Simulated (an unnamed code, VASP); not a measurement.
Two plane-wave programs on Na2IF

```
F I Na
1.0
     2.03400    1.17433    6.66516
    -2.03400    1.17433    6.66516
     0.00000   -2.34866    6.66516
F I Na
1 1 2
Cartesian
  2.0340 1.1743 6.6652
  0.0000 0.0000 9.9977
  0.0000 0.0000 5.4255
  0.0000 0.0000 14.5700
```

Alike in both runs: task single point; functional PBE; k mesh 6 × 6 × 6; no spin polarisation.

|  | VASP | unnamed code |
| --- | --- | --- |
| version | VASP 6.6.1 | unnamed code |
| potentials or method | VASP PAW PBE potentials, release 64 (F, I, Na_pv) | plane waves, PAW |
| plane-wave cutoff (eV) | 520 | 420 |
| occupations | gaussian, width 0.01 eV | fixed |
| valence electrons in the cell | 28 | 42 |

The unnamed code gave:

```
gap on the k mesh at the Fermi level (eV) : 1.89
pressure (GPa)                            : -0.6
rms of the force components (eV/Å)        : 0.015
```

Problem. What did VASP give for the same quantities?

Solution. gap on the k mesh at the Fermi level (eV): 1.89; pressure (GPa): -0.7; rms of the force components (eV/Å): 0.014.

Atom by atom the forces differ by 0.001 eV/Å (rms over components). VASP's potentials hold 28 valence electrons a cell and the unnamed code's 42, so a difference there can come from the potentials and not from the codes.

Spin-orbit coupling is off throughout.

How long it took:

|  | VASP | unnamed code |
| --- | --- | --- |
| wall time | not given | 2 s |
| run on | 1 core | 2 threads |
| processor | Intel Xeon 8259CL | Arm Neoverse V2 |
| launch command | `mpirun -np 1 vasp_std > vasp.out` | `dft run input.yaml --threads 2 --pin off --max-ram 2764MiB --backend cpu --events-out ev --progress --plain --runs-dir out` |

Each run was timed once on a host shared with other jobs, which can slow it. A run may also have computed things that aren't shown. The unnamed code was a development build. These times show the scale of the cost.
